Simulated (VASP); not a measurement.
A run of VASP 6.6.1 is set up as follows.

INCAR

```
SYSTEM = AlGaN2
PREC = Accurate
ENCUT = 600
EDIFF = 1E-6
ISMEAR = 0
SIGMA = 0.01
LREAL = .False.
LASPH = .True.
NELM = 120
ALGO = Normal
ISIF = 2
LWAVE = .False.
LCHARG = .True.
GGA = PE
LELF = .True.
LVHAR = .True.
NBANDS = 21
GGA_COMPAT = .False.
```

KPOINTS

```
regular mesh
0
Gamma
  6 6 6
  0 0 0
```

POSCAR

```
AlGaN2
1.0
    1.5677238913      0.9051258106      5.1201613603
   -1.5677238913      0.9051258106      5.1201613603
    0.0000000000     -1.8102516213      5.1201613603
Al Ga N
1 1 2
Direct
    1.0002576466      0.0002576466      0.0002576466
    0.4997971947      0.4997971947      0.4997971947
    0.3723428200      0.3723428200      0.3723428200
    0.8776023387      0.8776023387      0.8776023387
```

Potentials or basis: VASP PAW PBE potentials, release 64 (Al, Ga_d, N).

The run is started by

```console
$ cat potpaw_PBE.64/Al/POTCAR potpaw_PBE.64/Ga_d/POTCAR potpaw_PBE.64/N/POTCAR > POTCAR
$ mpirun -np 1 vasp_std > vasp.out
```

(1) Predict the pressure.

(2) Estimate the largest force.

Answers

(1) 5.2 GPa.

(2) 0.094 eV/Å.

Caveat: the cell stands under pressure.

The PBE single point behind this (4 atoms in its input) took 2.8 min of wall time on one MPI rank of Intel Xeon 8481C. The host was shared with other jobs.
